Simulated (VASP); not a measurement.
Set up this calculation in VASP 6.6.1, as the native input.

| Quantity | Value |
| --- | --- |
| Task | single point |
| Functional | PBE |
| Potentials or basis | VASP PAW PBE potentials, release 64 (Pt) |
| Cutoff | 520 eV |
| k mesh | 13 × 13 × 1 |
| Occupations | fermi-dirac, width 0.08 eV |
| Spin | no spin polarisation |
| Dipole correction | yes |
| Further INCAR settings | ALGO = Normal; EDIFF = 1e-06; NBANDS = 22 |

The structure of Pt lies in POSCAR:

```
Pt
1.0
    2.8080030018      0.0000000000      0.0000000000
   -1.4040015009      2.4318019335      0.0000000000
    0.0000000000      0.0000000000     20.5854000000
Pt
3
Direct
    0.1666666667      0.3333333333      0.3877767870
    0.5000000000      1.0000000000      0.5000000007
    0.8333333333      0.6666666667      0.6122232120
```

One way to write it, as run:

INCAR

```
ALGO     = Normal         # electronic algorithm
DIPOL    = 0.5 0.5 0.500
EDIFF    = 1E-6           # SCF threshold, eV
ENCUT    = 520            # plane-wave cutoff, eV
GGA      = PE             # functional
IDIPOL   = 3            
ISIF     = 2              # what is computed and relaxed
ISMEAR   = -1             # smearing method
LASPH    = T              # aspherical terms in the spheres
LCHARG   = F              # write CHGCAR
LDIPOL   = T            
LREAL    = F              # projectors in reciprocal space
LWAVE    = F              # write WAVECAR
NBANDS   = 22             # bands
NELM     = 80             # most SCF steps
PREC     = Accurate       # precision mode
SIGMA    = 0.08           # smearing width, eV
```

KPOINTS

```
k-points
0
Gamma
  13 13 1
```

Potentials or basis: VASP PAW PBE potentials, release 64 (Pt).

The run is started by

```sh
$ cat potpaw_PBE.64/Pt/POTCAR > POTCAR
$ mpirun -np 1 vasp_std > vasp.out
```

Results of the run:

```yaml
Largest_force: 0.020 eV/Å
Band_gap_on_the_k_mesh: zero (bands 15 and 16 overlap by 1.19 eV)
```

Caveat: spin-orbit coupling is left out, which moves the levels of the heavy elements.

It took 40 s on 1 thread of Intel(R) Xeon(R) 6975P-C (Granite Rapids), on a shared host, peak memory 0.28 GiB.
